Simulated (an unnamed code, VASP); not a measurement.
**Two plane-wave programs on CuI**

INCAR

```
SYSTEM = CuI
ALGO = Normal
EDIFF = 1E-6
ENCUT = 520
GGA = PS
ISIF = 2
ISMEAR = 0
LASPH = .TRUE.
LCHARG = .FALSE.
LREAL = .FALSE.
LWAVE = .FALSE.
NBANDS = 16
NELM = 100
PREC = Accurate
SIGMA = 0.02
```

File KPOINTS:

```
k-points
0
G
  8 8 8
  0 0 0
```

POSCAR

```
CuI
1.0
    0.0000000000      3.0315000000      3.0315000000
    3.0315000000      0.0000000000      3.0315000000
    3.0315000000      3.0315000000      0.0000000000
I Cu
1 1
Direct
    0.0000000000      0.0000000000      0.0000000000
    0.7500000000      0.7500000000      0.7500000000
```

input.yaml

```yaml
crystal:
  lattice:
    - [0.0, 3.0315, 3.0315]
    - [3.0315, 0.0, 3.0315]
    - [3.0315, 3.0315, 0.0]
  atoms:
    - { symbol: I, position: [0.0, 0.0, 0.0] }
    - { symbol: Cu, position: [0.75, 0.75, 0.75] }
hamiltonian:
  xc: pbesol
  pseudopotentials: { kind: paw }
kpoints:
  mp_grid: { grid: [8, 8, 8] }
scf:
  occupations: { method: gaussian, width: 0.02 }
output:
  forces: true
  stress: true
  eigenvalues: true
  write_density: true
  write_potential: true
  elf: true
  volumetric_format: npy
```

Alike in both runs: task single point; functional PBEsol; k mesh 8 × 8 × 8; occupations gaussian, width 0.02 eV; no spin polarisation.

|  | VASP | unnamed code |
| --- | --- | --- |
| version | VASP 6.6.1 | unnamed code |
| potentials or method | VASP PAW PBE potentials, release 64 (I, Cu) | unnamed-code PAW |
| plane-wave cutoff (eV) | 520 | 420 |
| valence electrons in the cell | 18 | 36 |

```csv
,VASP,unnamed code,unnamed code less VASP
gap on the k mesh at the Fermi level (eV),1.03,1.01,-0.022
least direct gap on the mesh (eV),1.03,1.01,-0.022
pressure (GPa),-2.2,-2.6,-0.42
```

VASP's potentials were made for PBE, not for PBEsol. VASP's potentials hold 18 valence electrons a cell and the unnamed code's 36, so a difference there can come from the potentials and not from the codes.

Spin-orbit coupling is off throughout.

Run times:

- unnamed code: 6.5 s of wall time on 2 threads of an Intel Xeon at 2.5 GHz (Skylake/Cascade Lake), started by `dft run input.yaml --threads 2 --pin off --max-ram 5632MiB --backend cpu --events-out ev --progress --plain --runs-dir out`.

Each run was timed once on a host shared with other jobs, which can slow it. A time includes anything else that the run computed. The unnamed code was a development build.
